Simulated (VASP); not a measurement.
# Si7C8 (P1) in VASP: a series of runs

Runs on Si7C8. Level: HSE06. Tasks: single point.

Everything below comes from runs of VASP 6.6.1. Logs are shortened: lines on timing, memory, paths and dates and some standing lists are left out, and cuts for length are marked.

## 1. The cell of the first run

The typed cell holds 15 atoms: a = 6.166 Å, b = 6.166 Å, c = 6.166 Å, α = 60.00°, β = 60.00°, γ = 60.00°.

## 2. Single point, HSE06, collinear spin

Input file POSCAR:

```
Si7C8
1.0
    0.0000000000      4.3600000000      4.3600000000
    4.3600000000      0.0000000000      4.3600000000
    4.3600000000      4.3600000000      0.0000000000
Si C
7 8
Direct
    0.4978618500      0.0005938800      0.0002965400
   -0.0004425800      0.4967976900      0.0049635300
   -0.0012098800     -0.0011416300      0.5055234700
    0.5012989800      0.5012149600     -0.0027467000
    0.4972855000     -0.0016627800      0.5053716000
    0.0029584200      0.4990772400      0.4964260300
    0.4961052300      0.4993782800      0.5013963000
    0.1249840700      0.1287323800      0.1218508800
    0.6266544600      0.1276168600      0.1228528900
    0.1259698000      0.6236737400      0.1268553400
    0.1263118900      0.1266095400      0.6227154900
    0.6292754700      0.6228757700      0.1237943800
    0.6216846200      0.1265348800      0.6246891500
    0.1232308000      0.6259893900      0.6277972600
    0.6272958600      0.6194739100      0.6261707600
```

Input file INCAR.step1:

```
PREC = Accurate
ENCUT = 520
EDIFF = 1E-5
ISMEAR = -1
SIGMA = 0.1
LREAL = F
LASPH = T
NELM = 200
ALGO = Normal
ISIF = 2
LWAVE = T
LCHARG = F
ISPIN = 2
MAGMOM = 1 1 1 1 1 1 1 1 1 1 1 1 1 1 1
LORBIT = 11
GGA = PE
NELECT = 61.0
NBANDS = 47
GGA_COMPAT = F
```

Input file INCAR.step2:

```
PREC = Accurate
ENCUT = 520
EDIFF = 1E-6
ISMEAR = -1
SIGMA = 0.1
LREAL = F
LASPH = T
NELM = 200
ALGO = Normal
ISIF = 2
LWAVE = F
LCHARG = F
ISPIN = 2
MAGMOM = 1 1 1 1 1 1 1 1 1 1 1 1 1 1 1
LORBIT = 11
GGA = PE
LHFCALC = T
HFSCREEN = 0.2079
PRECFOCK = Fast
ISTART = 1
NELECT = 61.0
NBANDS = 47
GGA_COMPAT = F
```

Input file KPOINTS:

```
regular mesh
0
Gamma
  1 1 1
```

Potentials or basis: VASP PAW PBE potentials, release 64 (Si, C).

Run with:

```sh
cat potpaw_PBE.64/Si/POTCAR potpaw_PBE.64/C/POTCAR > POTCAR
cp INCAR.step1 INCAR
mpirun -np 1 vasp_gam > vasp.out
cp INCAR.step2 INCAR
mpirun -np 1 vasp_gam > vasp.out
```

OUTCAR:

```text
PREC = Accurate
   ENCUT = 520
   EDIFF = 1E-6
   ISMEAR = -1
   LREAL = F
   LASPH = T
   NELM = 200
   ISIF = 2
   ISPIN = 2
   LORBIT = 11
   GGA = PE
   LHFCALC = T
   HFSCREEN = 0.2079
   PRECFOCK = Fast
   ISTART = 1
   NELECT = 61.0

 ion  position               nearest neighbor table
   1  0.498  0.001  0.000-   8 1.88  13 1.89  12 1.90   9 1.91   5 3.06   2 3.07   3 3.07   7 3.08
                             4 3.08   4 3.09   7 3.09   3 3.10   2 3.10   5 3.11
   2  1.000  0.497  0.005-   8 1.85  12 1.86  10 1.89  14 1.90   6 3.05   1 3.07   3 3.08   4 3.08
                             7 3.08   7 3.08   4 3.08   3 3.09   1 3.10   6 3.12
   3  0.999  0.999  0.506-  11 1.88  14 1.88  13 1.90   8 1.93   6 3.07   1 3.07   5 3.07   7 3.07
                             2 3.08   2 3.09   7 3.09   5 3.09   1 3.10   6 3.10
   4  0.501  0.501  0.997-  15 1.87   9 1.88  10 1.89  12 1.89   5 3.05   6 3.08   1 3.08   7 3.08
                             2 3.08   2 3.08   7 3.09   1 3.09   6 3.09   5 3.12
   5  0.497  0.998  0.505-  11 1.87  13 1.87  15 1.91   9 1.93   4 3.05   1 3.06   6 3.07   3 3.07
                             7 3.07   7 3.09   3 3.09   6 3.10   1 3.11   4 3.12
   6  0.003  0.499  0.496-  10 1.86  11 1.88  15 1.89  14 1.91   2 3.05   7 3.06   5 3.07   3 3.07
                             4 3.08   4 3.09   3 3.10   5 3.10   7 3.11   2 3.12
   7  0.496  0.499  0.501-  13 1.88  14 1.88  15 1.89  12 1.90   6 3.06   3 3.07   5 3.07   1 3.08
                             4 3.08   2 3.08   2 3.08   4 3.09   1 3.09   5 3.09   3 3.09   6 3.11
   8  0.125  0.129  0.122-   2 1.85   1 1.88   3 1.93
   9  0.627  0.128  0.123-   4 1.88   1 1.91   5 1.93
  10  0.126  0.624  0.127-   6 1.86   2 1.89   4 1.89
  11  0.126  0.127  0.623-   5 1.87   6 1.88   3 1.88
  12  0.629  0.623  0.124-   2 1.86   4 1.89   7 1.90   1 1.90
  13  0.622  0.127  0.625-   5 1.87   7 1.88   1 1.89   3 1.90
  14  0.123  0.626  0.628-   3 1.88   7 1.88   2 1.90   6 1.91
  15  0.627  0.619  0.626-   4 1.87   6 1.89   7 1.89   5 1.91

  LATTYP: Found a face centered cubic cell.
 ALAT       =     8.7200000000

  Lattice vectors:

 A1 = (   0.0000000000,   4.3600000000,   4.3600000000)
 A2 = (   4.3600000000,   0.0000000000,   4.3600000000)
 A3 = (   4.3600000000,   4.3600000000,   0.0000000000)

Analysis of symmetry for initial positions (statically):
=====================================================================
 Subroutine PRICEL returns:
 Original cell was already a primitive cell.

 Routine SETGRP: Setting up the symmetry group for a
 face centered cubic supercell.

 Subroutine GETGRP returns: Found  1 space group operations
 (whereof  1 operations were pure point group operations)
 out of a pool of 48 trial point group operations.

The static configuration has the point symmetry C_1 .

Analysis of symmetry for dynamics (positions and initial velocities):
=====================================================================
 Subroutine PRICEL returns:
 Original cell was already a primitive cell.

 Routine SETGRP: Setting up the symmetry group for a
 face centered cubic supercell.

 Subroutine GETGRP returns: Found  1 space group operations
 (whereof  1 operations were pure point group operations)
 out of a pool of 48 trial point group operations.

The dynamic configuration has the point symmetry C_1 .

Analysis of structural, dynamic, and magnetic symmetry:
=====================================================================
 Subroutine PRICEL returns:
 Original cell was already a primitive cell.

 Routine SETGRP: Setting up the symmetry group for a
 face centered cubic supercell.

 Subroutine GETGRP returns: Found  1 space group operations
 (whereof  1 operations were pure point group operations)
 out of a pool of 48 trial point group operations.

The overall configuration has the point symmetry C_1 .

 Subroutine INISYM returns: Found  1 space group operations
 (whereof  1 operations are pure point group operations),
 and found     1 'primitive' translations

----------------------------------------------------------------------------------------

                                     Primitive cell

  volume of cell :     165.7637

  direct lattice vectors                    reciprocal lattice vectors
     0.000000000  4.360000000  4.360000000    -0.114678899  0.114678899  0.114678899
[... 107 lines left out ...]
     AMIX     =   0.40;   BMIX     =  1.00
     AMIX_MAG =   1.60;   BMIX_MAG =  1.00
  volume/ion in A,a.u.               =      11.05        74.58
  Fermi-wavevector in a.u.,A,eV,Ry     =   1.173154  2.216939 18.725560  1.376290
  Thomas-Fermi vector in A             =   2.309571
   LORBIT       =     11    0 simple, 1 ext, 2 COOP (PROOUT), +10 PAW based schemes
   GGA     = PE    functional components
   LHFCALC =     T    Hartree Fock is set to
   PRECFOCK=fast      Normal, Fast or Accurate (Low or Medium for compatibility)
   ENCUT4O =  -1.0   cutoff for four orbital integrals eV
   NKREDX  =     1    reduce k-point grid by
   NKREDY  =     1    reduce k-point grid by
   NKREDZ  =     1    reduce k-point grid by
   AEXX    =    0.2500 exact exchange contribution
   HFSCREEN=    0.2079 screening length (either q_TF or 0.3 A-1)
   HFSCREENC=   0.2079 screening length for correlation (either q_TF or 0.3 A-1)
   ENCUTFOCK=  -1.0 apply spherical cutoff to Coloumb kernel
   IVDW    =     0    specifies the selected vdW correction
   LEPSILON=     F    determine dielectric tensor
   LRPA    =     F    only Hartree local field effects (RPA)
 spin polarized calculation
  energy-cutoff  :      520.00
  volume of cell :      165.76
 maximum number of plane-waves:      2239
 NGX is ok and might be reduce to    48

 number of electron      61.0000003 magnetization       3.0004843

 Free energy of the ion-electron system (eV)
  ---------------------------------------------------
  ext. energy  EPLUGINS =         0.00000000
  ---------------------------------------------------
  free energy    TOTEN  =      -103.85383096 eV

  energy without entropy =     -103.85366240  energy(sigma->0) =     -103.85374668

 E-fermi :   8.1878     XC(G=0):  -8.9979

 val. band max:        7.1563283387   @ k =   0.0000   0.0000   0.0000
 cond. band min:       9.2384286092   @ k =   0.0000   0.0000   0.0000
 fundamental gap:      2.0821002705
 Fermi energy:         8.1878206797

 spin component 1

 k-point     1 :       0.0000    0.0000    0.0000
  band No.  band energies     occupation
      1     -10.2292      1.00000
      2      -6.5424      1.00000
      3      -6.5125      1.00000
      4      -6.4521      1.00000
      5      -6.1513      1.00000
      6      -4.8899      1.00000
[... 34 lines left out ...]
     41      13.4920      0.00000
     42      14.2372      0.00000
 Fermi energy:         8.1878206797

 spin component 2

 k-point     1 :       0.0000    0.0000    0.0000
  band No.  band energies     occupation
      1     -10.0100      1.00000
      2      -6.2854      1.00000
      3      -6.2429      1.00000
      4      -6.2202      1.00000
      5      -5.5200      1.00000
      6      -4.2491      1.00000
[... 34 lines left out ...]
     41      13.8245      0.00000
     42      14.5266      0.00000
 [bands above 42 left out]

------------------------ aborting loop because EDIFF is reached ----------------------------------------

  FORCE on cell =-STRESS in cart. coord.  units (eV):
  Direction    XX          YY          ZZ          XY          YZ          ZX
  --------------------------------------------------------------------------------------
  -------------------------------------------------------------------------------------
  Total       12.3818131     12.5889970     12.7575776     -0.4280691     -0.2820678      0.2368168
  in kB      119.6755312    121.6780521    123.3074563     -4.1374712     -2.7263063      2.2889357
  external PRESSURE =     121.5536798 kB  Pullay stress =       0.0000000 kB

 VOLUME and BASIS-vectors are now :
 -----------------------------------------------------------------------------
  energy-cutoff  :      520.00
  volume of cell :      165.76
      direct lattice vectors                 reciprocal lattice vectors
     0.000000000  4.360000000  4.360000000    -0.114678899  0.114678899  0.114678899
     4.360000000  0.000000000  4.360000000     0.114678899 -0.114678899  0.114678899
     4.360000000  4.360000000  0.000000000     0.114678899  0.114678899 -0.114678899

 POSITION                                       TOTAL-FORCE (eV/Angst)
 -----------------------------------------------------------------------------------
      0.00388      2.17197      2.17327        -0.220217      0.248046      0.305418
      2.18768      4.37971      6.52411        -0.123245     -0.629019      0.431367
      6.55910      6.55881      8.70975        -0.289976     -0.477841     -0.030535
      6.53332      6.53369      4.37096        -0.058402      0.393082      0.061658
      6.55617      4.37158      6.52092        -0.610182     -0.024141      0.435946
      4.34039      2.17732      2.18888         0.831786      0.129198     -0.116964
      4.36338      4.34911      4.34031        -0.059110      0.165404      0.376205
      1.09254      1.07620      1.10620         2.251939      2.697037      1.710893
      1.09205      3.26785      3.28862         2.214245     -2.084986     -2.719005
      3.27231      1.10232      3.26845        -2.215423      2.185904     -2.039557
      3.26706      3.26576      1.10274        -2.296544     -2.044345      1.925795
      3.25548      3.28338      5.45938         0.200104     -0.640314      0.058548
      3.27534      5.43419      3.26224        -0.360343      0.606745     -0.562022
      5.46651      3.27448      3.26660         0.237767     -0.415816     -0.304114
      5.43101      5.46511      5.43592         0.497601     -0.108953      0.466367
 -----------------------------------------------------------------------------------
    total drift:                               -0.000023      0.000075     -0.000197

  FREE ENERGIE OF THE ION-ELECTRON SYSTEM (eV)
  ---------------------------------------------------
  free  energy   TOTEN  =      -103.8538309638 eV

  energy  without entropy=     -103.8536624001  energy(sigma->0) =     -103.85374668

 total charge

# of ion       s       p       d       tot
------------------------------------------
    1        0.663   1.026   0.000   1.688
    2        0.665   1.041   0.000   1.705
    3        0.661   1.023   0.000   1.685
    4        0.664   1.035   0.000   1.699
    5        0.662   1.026   0.000   1.688
    6        0.664   1.034   0.000   1.698
    7        0.662   1.041   0.000   1.703
    8        0.798   1.685   0.000   2.484
    9        0.796   1.668   0.000   2.464
   10        0.798   1.693   0.000   2.491
   11        0.799   1.700   0.000   2.499
   12        0.751   1.880   0.000   2.631
   13        0.752   1.887   0.000   2.639
   14        0.751   1.881   0.000   2.632
   15        0.751   1.881   0.000   2.632
--------------------------------------------------
tot         10.837  21.501   0.000  32.338

 magnetization (x)

# of ion       s       p       d       tot
------------------------------------------
    1       -0.008  -0.016   0.000  -0.024
    2       -0.008  -0.015   0.000  -0.023
    3       -0.008  -0.016   0.000  -0.024
    4       -0.008  -0.016   0.000  -0.023
    5       -0.008  -0.016   0.000  -0.024
    6       -0.008  -0.015   0.000  -0.022
    7       -0.001   0.002   0.000   0.001
    8        0.037   0.409   0.000   0.445
    9        0.039   0.418   0.000   0.457
   10        0.036   0.408   0.000   0.444
   11        0.035   0.401   0.000   0.436
   12       -0.001  -0.003   0.000  -0.004
   13       -0.001  -0.003   0.000  -0.004
   14       -0.001  -0.003   0.000  -0.004
   15       -0.001  -0.003   0.000  -0.004
--------------------------------------------------
tot          0.094   1.533   0.000   1.627
```

It took 3.6 min on 1 thread of Intel Xeon 8481C, shared host; peak memory 0.48 GiB.

Results:

```yaml
Free_energy: -103.8538 eV
Largest_force: 4.080 eV/Å
Net_moment: 3.00 μB per cell
Site_moments: Si -0.02, +0.00 (each value once); C +0.45, +0.46, +0.44, -0.00 (each value once) μB
Valence_electrons_inside_the_program's_atomic_spheres: Si 1.69, 1.71, 1.70 (each value once); C 2.48, 2.46, 2.49, 2.50, 2.63, 2.64 (each value once)
```

Forces on the atoms (eV/Å):
```
Si  -0.220  0.248  0.305
Si  -0.123 -0.629  0.431
Si  -0.290 -0.478 -0.031
Si  -0.058  0.393  0.062
Si  -0.610 -0.024  0.436
Si   0.832  0.129 -0.117
Si  -0.059  0.165  0.376
C    2.252  2.697  1.711
C    2.214 -2.085 -2.719
C   -2.215  2.186 -2.040
C   -2.297 -2.044  1.926
C    0.200 -0.640  0.059
C   -0.360  0.607 -0.562
C    0.238 -0.416 -0.304
C    0.498 -0.109  0.466
```

Levels at points of the mesh, in eV from the Fermi level:
Spin up:
| k point | band 30 | band 31 | band 32 | band 33 | band 34 | band 35 |
| --- | --- | --- | --- | --- | --- | --- |
| (0.00, 0.00, 0.00) | -1.11 | -1.07 | -1.03 | 1.05 | 1.13 | 1.17 |
Spin down:
```tsv
k point	band 26	band 27	band 28	band 29	band 30	band 31	band 32	band 33
(0.00, 0.00, 0.00)	-2.54	-2.13	-2.05	-2.01	1.13	1.20	1.24	2.41
```

Caveat: the k points lie up to 1.25 Å⁻¹ apart, too coarse for converged energies, forces and pressures; the cell carries a net charge on a neutralising background, which shifts energy and pressure; the cell is charged against a uniform background, so pressure and absolute levels hang on convention; the PAW data sets were made with another functional, which shifts forces and pressure a little.

## 3. Single point, HSE06, collinear spin

POSCAR is that of step 2.

Input file INCAR.step1:

```
SYSTEM = Si7C8
  ALGO = Normal
  EDIFF = 1E-5
  ENCUT = 520
  GGA = PE
  GGA_COMPAT = .FALSE.
  ISIF = 2
  ISMEAR = -1
  ISPIN = 2
  LASPH = .TRUE.
  LCHARG = .FALSE.
  LORBIT = 11
  LREAL = .FALSE.
  LWAVE = .TRUE.
  MAGMOM = 0 0 0 0 0 0 0 0.75 0.75 0.75 0.75 0 0 0 0
  NBANDS = 47
  NELECT = 61.0
  NELM = 200
  PREC = Accurate
  SIGMA = 0.1
```

Input file INCAR.step2:

```
SYSTEM = Si7C8
  ALGO = Normal
  EDIFF = 1E-6
  ENCUT = 520
  GGA = PE
  GGA_COMPAT = .FALSE.
  HFSCREEN = 0.2079
  ISIF = 2
  ISMEAR = -1
  ISPIN = 2
  ISTART = 1
  LASPH = .TRUE.
  LCHARG = .FALSE.
  LHFCALC = .TRUE.
  LORBIT = 11
  LREAL = .FALSE.
  LWAVE = .FALSE.
  MAGMOM = 0 0 0 0 0 0 0 0.75 0.75 0.75 0.75 0 0 0 0
  NBANDS = 47
  NELECT = 61.0
  NELM = 200
  PREC = Accurate
  PRECFOCK = Fast
  SIGMA = 0.1
```

Input file KPOINTS:

```
k-points
0
G
  1 1 1
  0 0 0
```

Potentials or basis: VASP PAW PBE potentials, release 64 (Si, C).

Run with:

```sh
cat potpaw_PBE.64/Si/POTCAR potpaw_PBE.64/C/POTCAR > POTCAR
cp INCAR.step1 INCAR
mpirun -np 1 vasp_gam > vasp.out
cp INCAR.step2 INCAR
mpirun -np 1 vasp_gam > vasp.out
```

Wall time 1.8 min (1 thread of Intel Xeon 8481C, shared host); peak memory 0.49 GiB.

It converged, with:

- Free energy: -103.8538 eV
- Largest force: 4.080 eV/Å
- Net moment: 3.00 μB per cell
- Site moments: Si -0.02, +0.00 (each value once); C +0.45, +0.46, +0.44, -0.00 (each value once) μB
- Valence electrons inside the program's atomic spheres: Si 1.69, 1.71, 1.70 (each value once); C 2.48, 2.46, 2.49, 2.50, 2.63, 2.64 (each value once)

Forces in eV/Å, atoms in the order of the input:
```
Si  -0.220  0.248  0.305
Si  -0.123 -0.629  0.431
Si  -0.290 -0.478 -0.031
Si  -0.058  0.393  0.062
Si  -0.610 -0.024  0.436
Si   0.832  0.129 -0.117
Si  -0.059  0.165  0.376
C    2.252  2.697  1.711
C    2.214 -2.085 -2.719
C   -2.215  2.186 -2.040
C   -2.297 -2.044  1.926
C    0.200 -0.640  0.059
C   -0.360  0.607 -0.562
C    0.238 -0.416 -0.304
C    0.498 -0.109  0.466
```

Levels at points of the mesh, in eV from the Fermi level:
Spin up:
```csv
k point,band 29,band 30,band 31,band 32,band 33,band 34,band 35,band 36
"(0.00, 0.00, 0.00)",-2.28,-1.11,-1.07,-1.03,1.05,1.13,1.17,3.92
```
Spin down:
```
           k point  band 27  band 28  band 29  band 30  band 31  band 32
(0.00, 0.00, 0.00)    -2.13    -2.05    -2.01     1.13     1.20     1.24
```

Caveat: the k points lie up to 1.25 Å⁻¹ apart, too coarse for converged energies, forces and pressures; the cell carries a net charge on a neutralising background, which shifts energy and pressure; the cell is charged against a uniform background, so pressure and absolute levels hang on convention; the PAW data sets were made with another functional, which shifts forces and pressure a little.
